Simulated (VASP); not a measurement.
# Te2Mo (P6_3/mmc) in VASP: a series of runs

Te2Mo is run at these levels: PBE+D3(BJ); tasks: single point.

Everything below comes from runs of VASP 6.6.1. Logs are shortened: lines on timing, memory, paths and dates and some standing lists are left out, and cuts for length are marked.

### 1 The cell of the first run

The structure is hexagonal, space group P6_3/mmc (No. 194). The conventional cell has a = 3.496 Å, b = 3.496 Å, c = 13.707 Å, α = 90.00°, β = 90.00°, γ = 120.00°. Te (site symmetry 3m) has 3 Mo at 2.72 Å and 10 Te at 3.50 to 3.80 Å within 3.8 Å. Within 3.6 Å of Mo (site symmetry -6m2) lie 6 Te at 2.72 Å and 6 Mo at 3.50 Å.

### 2 Single point, PBE+D3(BJ)

INCAR reads:

```
SYSTEM = Te2Mo
PREC = Accurate
ENCUT = 500
EDIFF = 1E-6
ISMEAR = 1
SIGMA = 0.02
LREAL = .False.
LASPH = .True.
NELM = 120
ALGO = Normal
ISIF = 2
LWAVE = .False.
LCHARG = .False.
GGA = PE
IVDW = 12
ISYM = 0
NBANDS = 35
GGA_COMPAT = .False.
```

KPOINTS reads:

```
Automatic mesh
0
Gamma
  12 12 2
  0.5 0.5 0.5
```

POSCAR reads:

```
Te2Mo
1.0
    3.4960207402      0.0000000000      0.0000000000
   -1.7480103701      3.0276427731      0.0000000000
    0.0000000000      0.0000000000     13.7073544775
Te Mo
4 2
Direct
    0.3333333333      0.6666666667      0.3825816704
    0.6666666667      0.3333333333      0.6174183296
    0.6666666667      0.3333333333      0.8825816704
    0.3333333333      0.6666666667      0.1174183296
    0.3333333333      0.6666666667      0.7500000000
    0.6666666667      0.3333333333      0.2500000000
```

Potentials or basis: VASP PAW PBE potentials, release 64 (Te, Mo_sv).

Started as:

```sh
cat potpaw_PBE.64/Te/POTCAR potpaw_PBE.64/Mo_sv/POTCAR > POTCAR
mpirun -np 1 vasp_std > vasp.out
```

OUTCAR:

```text
SYSTEM = Te2Mo
   PREC = Accurate
   ENCUT = 500
   EDIFF = 1E-6
   ISMEAR = 1
   LREAL = .False.
   LASPH = .True.
   NELM = 120
   ISIF = 2
   GGA = PE
   IVDW = 12
   ISYM = 0
 IVDW          = 12

 ion  position               nearest neighbor table
   1  0.333  0.667  0.383-   6 2.72   6 2.72   6 2.72   4 3.63
   2  0.667  0.333  0.617-   5 2.72   5 2.72   5 2.72   3 3.63
   3  0.667  0.333  0.883-   5 2.72   5 2.72   5 2.72   2 3.63
   4  0.333  0.667  0.117-   6 2.72   6 2.72   6 2.72   1 3.63
   5  0.333  0.667  0.750-   2 2.72   3 2.72   2 2.72   3 2.72   2 2.72   3 2.72
   6  0.667  0.333  0.250-   1 2.72   4 2.72   1 2.72   4 2.72   1 2.72   4 2.72

IMPORTANT INFORMATION: All symmetrisations will be switched off!
NOSYMM: (Re-)initialisation of all symmetry stuff for point group C_1.

----------------------------------------------------------------------------------------

                                     Primitive cell

  volume of cell :     145.0883

  direct lattice vectors                    reciprocal lattice vectors
     3.496020740  0.000000000  0.000000000     0.286039493  0.165144978  0.000000000
    -1.748010370  3.027642773  0.000000000     0.000000000  0.330289957  0.000000000
     0.000000000  0.000000000 13.707354477     0.000000000  0.000000000  0.072953538

  length of vectors
     3.496020740  3.496020740 13.707354477     0.330289957  0.330289957  0.072953538

  position of ions in fractional coordinates (direct lattice)
     0.333333333  0.666666667  0.382581670
     0.666666667  0.333333333  0.617418330
     0.666666667  0.333333333  0.882581670
     0.333333333  0.666666667  0.117418330
     0.333333333  0.666666667  0.750000000
     0.666666667  0.333333333  0.250000000

  ion indices of the primitive-cell ions
   primitive index   ion index
                 1           1
                 2           2
                 3           3
                 4           4
                 5           5
                 6           6

----------------------------------------------------------------------------------------

 KPOINTS: Automatic mesh

Automatic generation of k-mesh.
 Grid dimensions read from file:
 generate k-points for:   12   12    2

 Generating k-lattice:

  Cartesian coordinates                     Fractional coordinates (reciprocal lattice)
     0.023836624  0.013762082  0.000000000     0.083333333 -0.000000000  0.000000000
     0.000000000  0.027524163  0.000000000     0.000000000  0.083333333  0.000000000
     0.000000000  0.000000000  0.036476769     0.000000000  0.000000000  0.500000000

  Length of vectors
     0.027524163  0.027524163  0.036476769

  Shift w.r.t. Gamma in fractional coordinates (k-lattice)
     0.500000000  0.500000000  0.500000000

 Subroutine IBZKPT returns following result:
 ===========================================

 Found    432 irreducible k-points:

 Following reciprocal coordinates:
            Coordinates               Weight
  0.041667  0.041667  0.250000      2.000000
 -0.041667  0.083333  0.250000      2.000000
 -0.083333  0.041667  0.250000      2.000000
 -0.041667 -0.041667  0.250000      2.000000
  0.041667 -0.083333  0.250000      2.000000
  0.083333 -0.041667  0.250000      2.000000
[... 16 lines left out ...]
  0.041667 -0.250000  0.250000      2.000000
  0.250000 -0.208333  0.250000      2.000000
 [... further k-points ...]
   k-points           NKPTS =    432   k-points in BZ     NKDIM =    432   number of bands    NBANDS=     35
   number of dos      NEDOS =    301   number of ions     NIONS =      6
   total plane-waves  NPLWV =  78400
   dimension x,y,z NGX =    28 NGY =   28 NGZ =  100
   dimension x,y,z NGXF=    56 NGYF=   56 NGZF=  200
   ions per type =               4   2
   NGX,Y,Z   is equivalent  to a cutoff of  13.31, 13.31, 12.13 a.u.
   NGXF,Y,Z  is equivalent  to a cutoff of  26.63, 26.63, 24.26 a.u.
 SYSTEM =  Te2Mo
   PREC   = accura    normal or accurate (medium, high low for compatibility)
   ISTART =      0    job   : 0-new  1-cont  2-samecut
   ICHARG =      2    charge: 1-file 2-atom 10-const
   ISPIN  =      1    spin polarized calculation?
   LNONCOLLINEAR =      F non collinear calculations
   LSORBIT =      F    spin-orbit coupling
   LASPH  =      T    aspherical Exc in radial PAW
   ENCUT  =  500.0 eV  36.75 Ry    6.06 a.u.   6.37  6.37 24.99*2*pi/ulx,y,z
   NELM   =    120;   NELMIN=  2; NELMDL= -5     # of ELM steps
   EDIFF  = 0.1E-05   stopping-criterion for ELM
   LREAL  =      F    real-space projection
   EDIFFG = 0.1E-04   stopping-criterion for IOM
   NSW    =      0    number of steps for IOM
   IBRION =     -1    ionic relax: 0-MD 1-quasi-New 2-CG
   NFREE  =      0    steps in history (QN), initial steepest desc. (CG)
   ISIF   =      2    stress and relaxation
   ISYM   =      0    0-nonsym 1-usesym 2-fastsym
   POTIM  = 0.5000    time-step for ionic-motion
   TEBEG  =    0.0;   TEEND  =   0.0 temperature during run
   PSTRESS=    0.0 pullay stress
   NELECT =      52.0000    total number of electrons
   NUPDOWN=      -1.0000    fix difference up-down
   EMIN   =  10.00;   EMAX   =-10.00  energy-range for DOS
   EFERMI =   0.00;   METHOD = LEGACY
   ISMEAR =     1;   SIGMA  =   0.02  broadening in eV -4-tet -1-fermi 0-gaus
   EFERMI_NEDOS =   21; number of points for ismear=-14 and -15
   IALGO  =     38    algorithm
   IMIX   =      4    mixing-type and parameters
     AMIX     =   0.40;   BMIX     =  1.00
     AMIX_MAG =   1.60;   BMIX_MAG =  1.00
  volume/ion in A,a.u.               =      24.18       163.18
  Fermi-wavevector in a.u.,A,eV,Ry     =   1.162872  2.197509 18.398763  1.352271
  Thomas-Fermi vector in A             =   2.299428
   LORBIT       =      0    0 simple, 1 ext, 2 COOP (PROOUT), +10 PAW based schemes
   GGA     = PE    functional components
   LHFCALC =     F    Hartree Fock is set to
   AEXX    =    0.0000 exact exchange contribution
   IVDW    =    12    specifies the selected vdW correction
   LEPSILON=     F    determine dielectric tensor
   LRPA    =     F    only Hartree local field effects (RPA)
 non-spin polarized calculation
 Methfessel and Paxton  Order N= 1 SIGMA  =   0.02
  energy-cutoff  :      500.00
  volume of cell :      145.09
 maximum number of plane-waves:      3711
 NGX is ok and might be reduce to    28
   NGX = 13   NGY = 13   NGZ = 49

 number of electron      51.9999997 magnetization

 Free energy of the ion-electron system (eV)
  ---------------------------------------------------
  ext. energy  EPLUGINS =         0.00000000
  ---------------------------------------------------
  free energy    TOTEN  =       -35.90925867 eV

  energy without entropy =      -35.90925867  energy(sigma->0) =      -35.90925867

 E-fermi :   8.7626     XC(G=0): -10.6393

 val. band max:        8.5928945213   @ k =   0.0000  -0.0417   0.2500
 cond. band min:       9.3463733775   @ k =   0.2083   0.2083   0.2500
 fundamental gap:      0.7534788562
 Fermi energy:         8.7625774411

 k-point     1 :       0.0417    0.0417    0.2500
  band No.  band energies     occupation
      1     -52.2235      2.00000
      2     -52.2233      2.00000
      3     -26.4001      2.00000
      4     -26.3999      2.00000
      5     -26.2670      2.00000
      6     -26.2668      2.00000
[... 27 lines left out ...]
     34      11.8616      0.00000
     35      14.9465      0.00000

 k-point     2 :      -0.0417    0.0833    0.2500
  band No.  band energies     occupation
      1     -52.2235      2.00000
      2     -52.2233      2.00000
      3     -26.4001      2.00000
      4     -26.3999      2.00000
      5     -26.2670      2.00000
      6     -26.2668      2.00000
[... 27 lines left out ...]
     34      11.8616      0.00000
     35      14.9472      0.00000

 k-point     3 :      -0.0833    0.0417    0.2500
  band No.  band energies     occupation
      1     -52.2235      2.00000
      2     -52.2233      2.00000
      3     -26.4001      2.00000
      4     -26.3999      2.00000
      5     -26.2670      2.00000
      6     -26.2668      2.00000
[... 27 lines left out ...]
     34      11.8616      0.00000
     35      14.9466      0.00000

 k-point     4 :      -0.0417   -0.0417    0.2500
  band No.  band energies     occupation
      1     -52.2235      2.00000
      2     -52.2233      2.00000
      3     -26.4001      2.00000
      4     -26.3999      2.00000
      5     -26.2670      2.00000
      6     -26.2668      2.00000
[... 27 lines left out ...]
     34      11.8616      0.00000
     35      14.9470      0.00000

 k-point     5 :       0.0417   -0.0833    0.2500
  band No.  band energies     occupation
      1     -52.2235      2.00000
      2     -52.2233      2.00000
      3     -26.4001      2.00000
      4     -26.3999      2.00000
      5     -26.2670      2.00000
      6     -26.2668      2.00000
[... 638 lines left out ...]
 k-point    22 :      -0.2083   -0.0417    0.2500
  band No.  band energies     occupation
      1     -52.2193      2.00000
      2     -52.2191      2.00000
      3     -26.3880      2.00000
      4     -26.3878      2.00000
      5     -26.3212      2.00000
      6     -26.3210      2.00000
[... 27 lines left out ...]
     34      12.1635      0.00000
     35      14.9225      0.00000

 k-point    23 :       0.0417   -0.2500    0.2500
  band No.  band energies     occupation
      1     -52.2193      2.00000
      2     -52.2191      2.00000
      3     -26.3880      2.00000
      4     -26.3878      2.00000
      5     -26.3212      2.00000
      6     -26.3210      2.00000
[... 27 lines left out ...]
     34      12.1635      0.00000
     35      14.9225      0.00000

 k-point    24 :       0.2500   -0.2083    0.2500
  band No.  band energies     occupation
      1     -52.2193      2.00000
      2     -52.2191      2.00000
      3     -26.3880      2.00000
      4     -26.3878      2.00000
      5     -26.3212      2.00000
      6     -26.3210      2.00000
[... 27 lines left out ...]
     34      12.1635      0.00000
     35      14.9226      0.00000

 [... further k-points ...]

------------------------ aborting loop because EDIFF is reached ----------------------------------------

 Edisp (eV)   -3.32302

 E8    (eV) :    -1.5312

  FORCE on cell =-STRESS in cart. coord.  units (eV):
  Direction    XX          YY          ZZ          XY          YZ          ZX
  --------------------------------------------------------------------------------------
  -------------------------------------------------------------------------------------
  Total      -0.03543    -0.03542    -0.02428     0.00001    -0.00000     0.00000
  in kB      -0.39119    -0.39115    -0.26813     0.00008    -0.00005     0.00003
  external pressure =       -0.35 kB  Pullay stress =        0.00 kB

 VOLUME and BASIS-vectors are now :
 -----------------------------------------------------------------------------
  energy-cutoff  :      500.00
  volume of cell :      145.09
      direct lattice vectors                 reciprocal lattice vectors
     3.496020740  0.000000000  0.000000000     0.286039493  0.165144978  0.000000000
    -1.748010370  3.027642773  0.000000000     0.000000000  0.330289957  0.000000000
     0.000000000  0.000000000 13.707354477     0.000000000  0.000000000  0.072953538

 POSITION                                       TOTAL-FORCE (eV/Angst)
 -----------------------------------------------------------------------------------
     -0.00000      2.01843      5.24418        -0.000000     -0.000000      0.020336
      1.74801      1.00921      8.46317         0.000000     -0.000000     -0.020088
      1.74801      1.00921     12.09786        -0.000000     -0.000000      0.020089
     -0.00000      2.01843      1.60949        -0.000000      0.000000     -0.020335
     -0.00000      2.01843     10.28052         0.000000     -0.000000      0.000000
      1.74801      1.00921      3.42684         0.000000      0.000000     -0.000002
 -----------------------------------------------------------------------------------
    total drift:                               -0.000000     -0.000000     -0.000000

  FREE ENERGIE OF THE ION-ELECTRON SYSTEM (eV)
  ---------------------------------------------------
  free  energy   TOTEN  =       -39.2322779662 eV

  energy  without entropy=      -39.2322779662  energy(sigma->0) =      -39.23227797
```

Wall time 17 min (1 thread of Intel Xeon 6975P-C (Granite Rapids), shared host); peak memory 1.5 GiB.

Results:

- Free energy: -39.2323 eV
- Pressure: 0.0 GPa
- Largest force: 0.020 eV/Å
- Band gap on the k mesh: 0.75 eV (least direct gap 1.20 eV)
- Dispersion energy per atom: -0.554 eV

Forces in eV/Å, atoms in the order of the input:
```
Te   0.000  0.000  0.020
Te   0.000  0.000 -0.020
Te   0.000  0.000  0.020
Te   0.000  0.000 -0.020
Mo   0.000  0.000  0.000
Mo   0.000  0.000  0.000
```

Caveat: semilocal functionals underestimate gaps, and a narrow one can read as zero; spin-orbit coupling is left out, which moves the levels of the heavy elements; a shifted mesh leaves out Γ, where band edges can lie.

### 3 Single point, PBE+D3(BJ)

Edit INCAR of step 2 so:

```diff
@@ -15,4 +15,5 @@
 IVDW = 12
-ISYM = 0
+ISYM = -1
 NBANDS = 35
 GGA_COMPAT = .False.
+KPAR = 1
```

KPOINTS reads:

```
explicit points
144
Reciprocal
  0.04166667   0.04166667   0.25000000 2
  0.04166667   0.04166667   0.75000000 2
  0.04166667   0.12500000   0.25000000 2
  0.04166667   0.12500000   0.75000000 2
  0.04166667   0.20833333   0.25000000 2
  0.04166667   0.20833333   0.75000000 2
[... 136 lines left out ...]
  0.45833333   0.95833333   0.25000000 2
  0.45833333   0.95833333   0.75000000 2
```

POSCAR is that of step 2.

Potentials or basis: VASP PAW PBE potentials, release 64 (Te, Mo_sv).

Started as:

```sh
cat potpaw_PBE.64/Te/POTCAR potpaw_PBE.64/Mo_sv/POTCAR > POTCAR
mpirun -np 4 vasp_std > vasp.out
```

Wall time 2.3 min (4 MPI ranks of Intel Xeon Platinum 8488C (Sapphire Rapids), shared host); peak memory 0.37 GiB.

Results (log left out):

| Property | Result |
| --- | --- |
| Free energy | -39.2323 eV |
| Pressure | 0.0 GPa |
| Largest force | 0.020 eV/Å |
| Band gap on the k mesh | 0.75 eV (least direct gap 1.20 eV) |
| Dispersion energy per atom | -0.554 eV |

Forces in eV/Å, atoms in the order of the input:
```
Te   0.000  0.000  0.020
Te   0.000  0.000 -0.020
Te   0.000  0.000  0.020
Te   0.000  0.000 -0.020
Mo   0.000  0.000  0.000
Mo   0.000  0.000  0.000
```

Levels at points of the mesh, in eV from the valence-band top:
```
           k point  band 22  band 23  band 24  band 25  band 26  band 27  band 28  band 29  band 30  band 31
(0.04, 0.04, 0.25)    -1.10    -1.07    -1.00    -0.05    -0.02     2.63     2.69     2.83     2.86     3.00
```

Caveat: semilocal functionals underestimate gaps, and a narrow one can read as zero; spin-orbit coupling is left out, which moves the levels of the heavy elements; a shifted mesh leaves out Γ, where band edges can lie. A k mesh can miss the band edges.
